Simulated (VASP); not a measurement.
# SnO2 (R-3m) in VASP: settings compared

SnO2 is run at these levels: PBE0, PBE, PBEsol, RPBE; tasks: single point, relaxation of cell and atoms.

Everything below comes from runs of VASP 6.6.1. Logs are shortened: lines on timing, memory, paths and dates and some standing lists are left out, and cuts for length are marked.

## Step 1: The cell of the first run

It takes space group R-3m (No. 166, trigonal). Conventional cell: a = 3.234 Å, b = 3.234 Å, c = 14.402 Å, α = 90.00°, β = 90.00°, γ = 120.00°. Within 2.8 Å of Sn (site symmetry -3m) lie 6 O at 2.13 Å. O (site symmetry 3m) has 3 Sn at 2.13 Å and 3 O at 2.76 Å within 2.8 Å.

## Step 2: Single point, PBE0

The input, POSCAR:

```
SnO2
1.0
    1.6170930752      0.9336291223      4.8005925840
   -1.6170930752      0.9336291223      4.8005925840
    0.0000000000     -1.8672582446      4.8005925840
Sn O
1 2
Direct
    0.5000000000      0.5000000000      0.5000000000
    0.7628300000      0.7628300000      0.7628300000
    0.2371700000      0.2371700000      0.2371700000
```

The input, INCAR.step1:

```
PREC = Accurate
ENCUT = 640
EDIFF = 1E-5
ISMEAR = -1
SIGMA = 0.05
LREAL = F
LASPH = T
NELM = 120
ALGO = Normal
ISIF = 2
LWAVE = T
NBANDS = 20
GGA = PE
GGA_COMPAT = F
KPAR = 8
```

The input, INCAR.step2:

```
PREC = Accurate
ENCUT = 640
EDIFF = 1E-6
ISMEAR = -1
SIGMA = 0.05
LREAL = F
LASPH = T
NELM = 120
ALGO = Normal
ISIF = 2
LWAVE = F
LCHARG = T
GGA = PE
LHFCALC = T
AEXX = 0.25
PRECFOCK = Normal
LVHAR = T
NBANDS = 20
ISTART = 1
GGA_COMPAT = F
KPAR = 8
```

The input, KPOINTS:

```
Automatic mesh
0
Gamma
  5 5 5
```

Potentials or basis: VASP PAW PBE potentials, release 64 (Sn_d, O).

Started as:

```console
$ cat potpaw_PBE.64/Sn_d/POTCAR potpaw_PBE.64/O/POTCAR > POTCAR
$ cp INCAR.step1 INCAR
$ mpirun -np 8 vasp_std > vasp.out
$ cp INCAR.step2 INCAR
$ mpirun -np 8 vasp_std > vasp.out
```

OUTCAR:

```text
PREC = Accurate
   ENCUT = 640
   EDIFF = 1E-6
   ISMEAR = -1
   LREAL = F
   LASPH = T
   NELM = 120
   ISIF = 2
   GGA = PE
   LHFCALC = T
   AEXX = 0.25
   PRECFOCK = Normal
   ISTART = 1

 ion  position               nearest neighbor table
   1  0.500  0.500  0.500-   3 2.13   3 2.13   2 2.13   2 2.13   3 2.13   2 2.13
   2  0.763  0.763  0.763-   1 2.13   1 2.13   1 2.13
   3  0.237  0.237  0.237-   1 2.13   1 2.13   1 2.13

  LATTYP: Found a trigonal (rhomboedric) cell.
 ALAT       =     5.1509554948
 COS(alpha) =     0.8028828391

  Lattice vectors:

 A1 = (   1.6170930752,   0.9336291223,   4.8005925840)
 A2 = (  -1.6170930752,   0.9336291223,   4.8005925840)
 A3 = (   0.0000000000,  -1.8672582446,   4.8005925840)

Analysis of symmetry for initial positions (statically):
=====================================================================
 Subroutine PRICEL returns:
 Original cell was already a primitive cell.

 Routine SETGRP: Setting up the symmetry group for a
 trigonal (rhombohedral) supercell.

 Subroutine GETGRP returns: Found 12 space group operations
 (whereof 12 operations were pure point group operations)
 out of a pool of 12 trial point group operations.

The static configuration has the point symmetry D_3d.

Analysis of symmetry for dynamics (positions and initial velocities):
=====================================================================
 Subroutine PRICEL returns:
 Original cell was already a primitive cell.

 Routine SETGRP: Setting up the symmetry group for a
 trigonal (rhombohedral) supercell.

 Subroutine GETGRP returns: Found 12 space group operations
 (whereof 12 operations were pure point group operations)
 out of a pool of 12 trial point group operations.

The dynamic configuration has the point symmetry D_3d.

 Subroutine INISYM returns: Found 12 space group operations
 (whereof 12 operations are pure point group operations),
 and found     1 'primitive' translations

----------------------------------------------------------------------------------------

                                     Primitive cell

  volume of cell :      43.4866

  direct lattice vectors                    reciprocal lattice vectors
     1.617093075  0.933629122  4.800592584     0.309196797  0.178514854  0.069435872
    -1.617093075  0.933629122  4.800592584    -0.309196797  0.178514854  0.069435872
     0.000000000 -1.867258245  4.800592584     0.000000000 -0.357029708  0.069435872

  length of vectors
     5.150955495  5.150955495  5.150955495     0.363719058  0.363719058  0.363719058

  position of ions in fractional coordinates (direct lattice)
     0.500000000  0.500000000  0.500000000
     0.762830000  0.762830000  0.762830000
     0.237170000  0.237170000  0.237170000

  ion indices of the primitive-cell ions
   primitive index   ion index
                 1           1
                 2           2
                 3           3

----------------------------------------------------------------------------------------

 KPOINTS: Automatic mesh

Automatic generation of k-mesh.
 Grid dimensions read from file:
 generate k-points for:    5    5    5

 Generating k-lattice:

  Cartesian coordinates                     Fractional coordinates (reciprocal lattice)
     0.061839359  0.035702971  0.013887174     0.200000000  0.000000000 -0.000000000
    -0.061839359  0.035702971  0.013887174     0.000000000  0.200000000 -0.000000000
     0.000000000 -0.071405942  0.013887174    -0.000000000 -0.000000000  0.200000000

  Length of vectors
     0.072743812  0.072743812  0.072743812

  Shift w.r.t. Gamma in fractional coordinates (k-lattice)
     0.000000000  0.000000000  0.000000000

 Subroutine IBZKPT returns following result:
 ===========================================

 Found     19 irreducible k-points:

 Following reciprocal coordinates:
            Coordinates               Weight
  0.000000  0.000000  0.000000      1.000000
  0.200000  0.000000  0.000000      6.000000
  0.400000  0.000000 -0.000000      6.000000
  0.200000  0.200000  0.000000      6.000000
  0.400000  0.200000 -0.000000     12.000000
 -0.400000  0.200000  0.000000     12.000000
[... 11 lines left out ...]
  0.400000  0.400000  0.400000      2.000000
 -0.400000  0.400000  0.400000      6.000000
   k-points           NKPTS =     19   k-points in BZ     NKDIM =    125   number of bands    NBANDS=     20
   number of dos      NEDOS =    301   number of ions     NIONS =      3
   total plane-waves  NPLWV = 110592
   dimension x,y,z NGX =    48 NGY =   48 NGZ =   48
   dimension x,y,z NGXF=    96 NGYF=   96 NGZF=   96
   ions per type =               1   2
   NGX,Y,Z   is equivalent  to a cutoff of  15.49, 15.49, 15.49 a.u.
   NGXF,Y,Z  is equivalent  to a cutoff of  30.98, 30.98, 30.98 a.u.
 SYSTEM =  unknown system
   PREC   = accura    normal or accurate (medium, high low for compatibility)
   ISTART =      1    job   : 0-new  1-cont  2-samecut
   ICHARG =      0    charge: 1-file 2-atom 10-const
   ISPIN  =      1    spin polarized calculation?
   LNONCOLLINEAR =      F non collinear calculations
   LSORBIT =      F    spin-orbit coupling
   LASPH  =      T    aspherical Exc in radial PAW
   ENCUT  =  640.0 eV  47.04 Ry    6.86 a.u.  10.63 10.63 10.63*2*pi/ulx,y,z
   NELM   =    120;   NELMIN=  2; NELMDL=  0     # of ELM steps
   EDIFF  = 0.1E-05   stopping-criterion for ELM
   LREAL  =      F    real-space projection
   EDIFFG = 0.1E-04   stopping-criterion for IOM
   NSW    =      0    number of steps for IOM
   IBRION =     -1    ionic relax: 0-MD 1-quasi-New 2-CG
   NFREE  =      0    steps in history (QN), initial steepest desc. (CG)
   ISIF   =      2    stress and relaxation
   ISYM   =      3    0-nonsym 1-usesym 2-fastsym
   POTIM  = 0.5000    time-step for ionic-motion
   TEBEG  =    0.0;   TEEND  =   0.0 temperature during run
   PSTRESS=    0.0 pullay stress
   NELECT =      26.0000    total number of electrons
   NUPDOWN=      -1.0000    fix difference up-down
   EMIN   =  10.00;   EMAX   =-10.00  energy-range for DOS
   EFERMI =   0.00;   METHOD = LEGACY
   ISMEAR =    -1;   SIGMA  =   0.05  broadening in eV -4-tet -1-fermi 0-gaus
   EFERMI_NEDOS =   21; number of points for ismear=-14 and -15
   IALGO  =     38    algorithm
   IMIX   =      1    mixing-type and parameters
     AMIX     =   0.40;   BMIX     =  1.00
     AMIX_MAG =   1.60;   BMIX_MAG =  1.00
  volume/ion in A,a.u.               =      14.50        97.82
  Fermi-wavevector in a.u.,A,eV,Ry     =   1.379158  2.606231 25.879336  1.902078
  Thomas-Fermi vector in A             =   2.504154
   LORBIT       =      0    0 simple, 1 ext, 2 COOP (PROOUT), +10 PAW based schemes
   GGA     = PE    functional components
   LHFCALC =     T    Hartree Fock is set to
   PRECFOCK=normal    Normal, Fast or Accurate (Low or Medium for compatibility)
   ENCUT4O =  -1.0   cutoff for four orbital integrals eV
   NKREDX  =     1    reduce k-point grid by
   NKREDY  =     1    reduce k-point grid by
   NKREDZ  =     1    reduce k-point grid by
   AEXX    =    0.2500 exact exchange contribution
   HFSCREEN=    0.0000 screening length (either q_TF or 0.3 A-1)
   HFSCREENC=   0.0000 screening length for correlation (either q_TF or 0.3 A-1)
   ENCUTFOCK=  -1.0 apply spherical cutoff to Coloumb kernel
   IVDW    =     0    specifies the selected vdW correction
   LEPSILON=     F    determine dielectric tensor
   LRPA    =     F    only Hartree local field effects (RPA)
 non-spin polarized calculation
  energy-cutoff  :      640.00
  volume of cell :       43.49
 maximum number of plane-waves:      1627
 NGX is ok and might be reduce to    48

 number of electron      25.9999999 magnetization

 Free energy of the ion-electron system (eV)
  ---------------------------------------------------
  ext. energy  EPLUGINS =         0.00000000
  ---------------------------------------------------
  free energy    TOTEN  =       -24.63815274 eV

  energy without entropy =      -24.63815274  energy(sigma->0) =      -24.63815274

 E-fermi :   2.8059     XC(G=0):  -7.8312

 val. band max:        1.6618359683   @ k =  -0.2000   0.2000   0.0000
 cond. band min:       5.8236020638   @ k =   0.0000   0.0000   0.0000
 fundamental gap:      4.1617660954
 Fermi energy:         2.8058668742

 k-point     1 :       0.0000    0.0000    0.0000
  band No.  band energies     occupation
      1     -19.7714      2.00000
      2     -19.5560      2.00000
      3     -19.5560      2.00000
      4     -19.3429      2.00000
      5     -19.3429      2.00000
      6     -17.7649      2.00000
[... 12 lines left out ...]
     19      21.5137      0.00000
     20      21.5138      0.00000

 k-point     2 :       0.2000    0.0000    0.0000
  band No.  band energies     occupation
      1     -19.9065      2.00000
      2     -19.5987      2.00000
      3     -19.4987      2.00000
      4     -19.3842      2.00000
      5     -19.3274      2.00000
      6     -17.4744      2.00000
[... 12 lines left out ...]
     19      18.1705      0.00000
     20      21.8344      0.00000

 k-point     3 :       0.4000    0.0000   -0.0000
  band No.  band energies     occupation
      1     -20.3514      2.00000
      2     -19.4840      2.00000
      3     -19.4716      2.00000
      4     -19.3378      2.00000
      5     -19.2319      2.00000
      6     -16.7469      2.00000
[... 12 lines left out ...]
     19      17.2635      0.00000
     20      18.7224      0.00000

 k-point     4 :       0.2000    0.2000    0.0000
  band No.  band energies     occupation
      1     -19.9055      2.00000
      2     -19.5988      2.00000
      3     -19.4985      2.00000
      4     -19.3844      2.00000
      5     -19.3273      2.00000
      6     -17.4709      2.00000
[... 12 lines left out ...]
     19      17.8849      0.00000
     20      21.9319      0.00000

 k-point     5 :       0.4000    0.2000   -0.0000
  band No.  band energies     occupation
      1     -20.1415      2.00000
      2     -19.6885      2.00000
      3     -19.4178      2.00000
      4     -19.4069      2.00000
      5     -19.2675      2.00000
      6     -16.7707      2.00000
[... 12 lines left out ...]
     19      17.9268      0.00000
     20      19.6444      0.00000

 k-point     6 :      -0.4000    0.2000    0.0000
  band No.  band energies     occupation
      1     -20.2593      2.00000
      2     -19.7547      2.00000
      3     -19.4318      2.00000
      4     -19.3255      2.00000
      5     -19.2942      2.00000
      6     -16.0205      2.00000
[... 12 lines left out ...]
     19      17.5660      0.00000
     20      18.8278      0.00000

 k-point     7 :      -0.2000    0.2000    0.0000
  band No.  band energies     occupation
      1     -20.1400      2.00000
      2     -19.6886      2.00000
      3     -19.4181      2.00000
      4     -19.4068      2.00000
      5     -19.2677      2.00000
      6     -16.7939      2.00000
[... 12 lines left out ...]
     19      17.9291      0.00000
     20      19.2431      0.00000
[... 162 lines left out ...]
 k-point    15 :      -0.4000    0.4000    0.2000
  band No.  band energies     occupation
      1     -20.1441      2.00000
      2     -19.6885      2.00000
      3     -19.4172      2.00000
      4     -19.4072      2.00000
      5     -19.2671      2.00000
      6     -16.7315      2.00000
[... 12 lines left out ...]
     19      18.2952      0.00000
     20      19.3664      0.00000

 k-point    16 :      -0.2000    0.4000    0.2000
  band No.  band energies     occupation
      1     -20.2586      2.00000
      2     -19.7551      2.00000
      3     -19.4316      2.00000
      4     -19.3253      2.00000
      5     -19.2941      2.00000
      6     -16.0316      2.00000
[... 12 lines left out ...]
     19      17.8209      0.00000
     20      20.0032      0.00000

 k-point    17 :      -0.4000   -0.4000    0.2000
  band No.  band energies     occupation
      1     -20.3511      2.00000
      2     -19.4838      2.00000
      3     -19.4710      2.00000
      4     -19.3381      2.00000
      5     -19.2319      2.00000
      6     -16.7358      2.00000
[... 12 lines left out ...]
     19      17.2210      0.00000
     20      19.7597      0.00000

 k-point    18 :       0.4000    0.4000    0.4000
  band No.  band energies     occupation
      1     -19.7713      2.00000
      2     -19.5558      2.00000
      3     -19.5558      2.00000
      4     -19.3428      2.00000
      5     -19.3428      2.00000
      6     -17.6693      2.00000
[... 12 lines left out ...]
     19      20.8955      0.00000
     20      21.7253      0.00000

 k-point    19 :      -0.4000    0.4000    0.4000
  band No.  band energies     occupation
      1     -19.9095      2.00000
      2     -19.6006      2.00000
      3     -19.4983      2.00000
      4     -19.3846      2.00000
      5     -19.3274      2.00000
      6     -17.3850      2.00000
[... 12 lines left out ...]
     19      18.0466      0.00000
     20      20.0528      0.00000

------------------------ aborting loop because EDIFF is reached ----------------------------------------

  FORCE on cell =-STRESS in cart. coord.  units (eV):
  Direction    XX          YY          ZZ          XY          YZ          ZX
  --------------------------------------------------------------------------------------
  -------------------------------------------------------------------------------------
  Total       -2.4798780     -2.4798780     -1.8667407      0.0000000      0.0000000     -0.0000000
  in kB      -91.3661632    -91.3661632    -68.7763421      0.0000000      0.0000000     -0.0000000
  external PRESSURE =     -83.8362228 kB  Pullay stress =       0.0000000 kB

 VOLUME and BASIS-vectors are now :
 -----------------------------------------------------------------------------
  energy-cutoff  :      640.00
  volume of cell :       43.49
      direct lattice vectors                 reciprocal lattice vectors
     1.617093075  0.933629122  4.800592584     0.309196797  0.178514854  0.069435872
    -1.617093075  0.933629122  4.800592584    -0.309196797  0.178514854  0.069435872
     0.000000000 -1.867258245  4.800592584     0.000000000 -0.357029708  0.069435872

 POSITION                                       TOTAL-FORCE (eV/Angst)
 -----------------------------------------------------------------------------------
      0.00000      0.00000      7.20089         0.000000      0.000000      0.000000
      0.00000      0.00000     10.98611        -0.000000     -0.000000      0.845751
      0.00000      0.00000      3.41567        -0.000000     -0.000000     -0.845751
 -----------------------------------------------------------------------------------
    total drift:                               -0.000000     -0.000000     -0.000000

  FREE ENERGIE OF THE ION-ELECTRON SYSTEM (eV)
  ---------------------------------------------------
  free  energy   TOTEN  =       -24.6381527402 eV

  energy  without entropy=      -24.6381527402  energy(sigma->0) =      -24.63815274
```

Wall time 23 min (8 MPI ranks of Intel Xeon Platinum 8259CL at 2.50GHz (Skylake/Cascade Lake), shared host); peak memory 0.37 GiB.

What came out:

```
Free energy            : -24.6382 eV
Pressure               : -8.4 GPa
Largest force          : 0.846 eV/Å
Band gap on the k mesh : 4.16 eV (least direct gap 4.27 eV)
```

Forces in eV/Å, atoms in the order of the input:
```
Sn   0.000  0.000  0.000
O    0.000  0.000  0.846
O    0.000  0.000 -0.846
```

Stress tensor (GPa, compression positive):
```
-9.14  0.00  0.00
 0.00 -9.14  0.00
 0.00  0.00 -6.88
```

Caveat: the k points lie up to 0.46 Å⁻¹ apart; the PAW data sets were made with another functional, which shifts forces and pressure a little; spin-orbit coupling is left out, which moves the levels of the heavy elements. A k mesh can miss the band edges.

## Step 3: Single point, PBE

The input, INCAR:

```
SYSTEM = SnO2
PREC = Accurate
ENCUT = 520
EDIFF = 1E-6
ISMEAR = 0
SIGMA = 0.011
LREAL = .FALSE.
LASPH = .TRUE.
NELM = 60
ALGO = Normal
ISIF = 2
LWAVE = .FALSE.
LCHARG = .FALSE.
GGA = PE
NBANDS = 20
```

The input, KPOINTS:

```
regular mesh
0
G
  10 10 10
  0 0 0
```

POSCAR is that of step 2.

Potentials or basis: VASP PAW PBE potentials, release 64 (Sn_d, O).

Started as:

```console
$ cat potpaw_PBE.64/Sn_d/POTCAR potpaw_PBE.64/O/POTCAR > POTCAR
$ mpirun -np 1 vasp_std > vasp.out
```

Run time: 86 s. Hardware: 1 thread of Intel Xeon 6975P-C (Granite Rapids), shared host; peak memory 0.28 GiB.

It converged, with:

```
Free energy            : -18.1999 eV
Pressure               : 0.0 GPa
Largest force          : 0.083 eV/Å
Band gap on the k mesh : 1.91 eV (least direct gap 2.03 eV)
```

Forces on the atoms (eV/Å):
```
Sn   0.000  0.000  0.000
O    0.000  0.000  0.083
O    0.000  0.000 -0.083
```

Stress tensor (GPa, compression positive):
```
 0.24  0.00  0.00
 0.00  0.24  0.00
 0.00  0.00 -0.57
```

Levels at points of the mesh, in eV from the valence-band top:
```tsv
k point	band 9	band 10	band 11	band 12	band 13	band 14	band 15	band 16	band 17	band 18
(0.00, 0.00, 0.00)	-1.26	-1.26	-0.89	-0.89	-0.11	1.91	5.71	11.01	11.01	11.67
(0.50, 0.00, 0.00)	-4.12	-2.93	-1.46	-0.59	-0.55	5.29	7.70	10.04	12.31	12.65
(0.50, 0.50, 0.00)	-4.35	-3.02	-1.13	-0.45	-0.02	5.03	6.90	10.69	11.31	12.58
(0.50, 0.50, 0.50)	-1.33	-1.33	-1.25	-0.84	-0.84	3.16	5.64	11.19	11.19	12.12
```

Caveat: spin-orbit coupling is left out, which moves the levels of the heavy elements.

## Step 4: Single point, PBE

This run uses another cell than the first one, of 14.72 Å³/atom.

The input, INCAR:

```
PREC = Accurate
ENCUT = 520
EDIFF = 1E-7
ISMEAR = -1
SIGMA = 0.05
LREAL = F
LASPH = T
NELM = 80
ALGO = Normal
ISIF = 2
LWAVE = F
LCHARG = T
GGA = PE
LELF = T
LVHAR = T
NBANDS = 20
```

The input, KPOINTS:

```
regular mesh
0
Gamma
  10 10 10
```

The input, POSCAR:

```
SnO2
1.0
    1.6173293771      0.9337655512      4.8737736353
   -1.6173293771      0.9337655512      4.8737736353
    0.0000000000     -1.8675311025      4.8737736353
Sn O
1 2
Direct
    0.5000000000      0.5000000000      0.5000000000
    0.7645219118      0.7645219118      0.7645219118
    0.2354780882      0.2354780882      0.2354780882
```

Started as:

```console
$ cat potpaw_PBE.64/Sn_d/POTCAR potpaw_PBE.64/O/POTCAR > POTCAR
$ mpirun -np 1 vasp_std > vasp.out
```

Wall time 92 s (1 thread of Intel Xeon 6975P-C (Granite Rapids), shared host); peak memory 0.29 GiB.

It converged, with:

```
Free energy            : -18.2009 eV
Pressure               : 0.5 GPa
Largest force          : 0.049 eV/Å
Band gap on the k mesh : 1.97 eV (least direct gap 2.14 eV)
```

Forces in eV/Å, atoms in the order of the input:
```
Sn   0.000  0.000  0.000
O    0.000  0.000 -0.049
O    0.000  0.000  0.049
```

Stress tensor (GPa, compression positive):
```
0.71 0.00 0.00
0.00 0.71 0.00
0.00 0.00 0.23
```

Levels at points of the mesh, in eV from the valence-band top:
| k point | band 11 | band 12 | band 13 | band 14 | band 15 | band 16 |
| --- | --- | --- | --- | --- | --- | --- |
| (0.00, 0.00, 0.00) | -0.89 | -0.89 | -0.17 | 1.97 | 5.75 | 11.05 |
| (0.50, 0.00, 0.00) | -1.40 | -0.56 | -0.50 | 5.34 | 7.72 | 10.04 |
| (0.50, 0.50, 0.00) | -1.13 | -0.45 | -0.04 | 5.11 | 6.95 | 10.71 |
| (0.50, 0.50, 0.50) | -1.20 | -0.85 | -0.85 | 3.12 | 5.65 | 11.20 |

Caveat: spin-orbit coupling is left out, which moves the levels of the heavy elements. A k mesh can miss the band edges.

[end of part 1 of 2]
